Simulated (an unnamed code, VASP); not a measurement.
**Ge in VASP and in the unnamed code**

```
Ge
1.0
     0.00000    2.85006    2.85006
     2.85006    0.00000    2.85006
     2.85006    2.85006    0.00000
Ge
2
Cartesian
  0.0000 0.0000 0.0000
  1.4250 1.4250 1.4250
```

Alike in both runs: functional PBE; dispersion D3(BJ); k mesh 12 × 12 × 12; occupations gaussian, width 0.1 eV; no spin polarisation.

The unnamed code relaxed the structure, and its values are those at the end. VASP's run is a single point on that final structure, the one shown.

|  | VASP | unnamed code |
| --- | --- | --- |
| version | VASP 6.6.1 | unnamed code |
| potentials or method | VASP PAW PBE potentials, release 64 (Ge_d) | scalar-relativistic, plane waves, PAW |
| plane-wave cutoff (eV) | 500 | 420 |
| valence electrons in the cell | 28 | 28 |

```tsv
	VASP	unnamed code	unnamed code less VASP
gap on the k mesh at the Fermi level (eV)	none	none	-
pressure (GPa)	-0.2	0.0	+0.17
```

A gap of «none» marks a metal or a gap that the smearing closes.

Run times:

|  | VASP | unnamed code |
| --- | --- | --- |
| wall time | not given | 7.9 s |
| run on | 1 core | 2 threads |
| processor | Intel Xeon Platinum 8375C (Ice Lake) | Intel Xeon Platinum 8488C (Sapphire Rapids) |
| launch command | `mpirun -np 1 vasp_std > vasp.out` | `dft run input.yaml --threads 2 --pin off --max-ram 5120MiB --backend cpu --events-out ev --progress --plain --runs-dir out` |

Each run was timed once on a shared host, so it is rough. The unnamed code's time covers its whole relaxation, of 4 steps. The unnamed code was a development build.
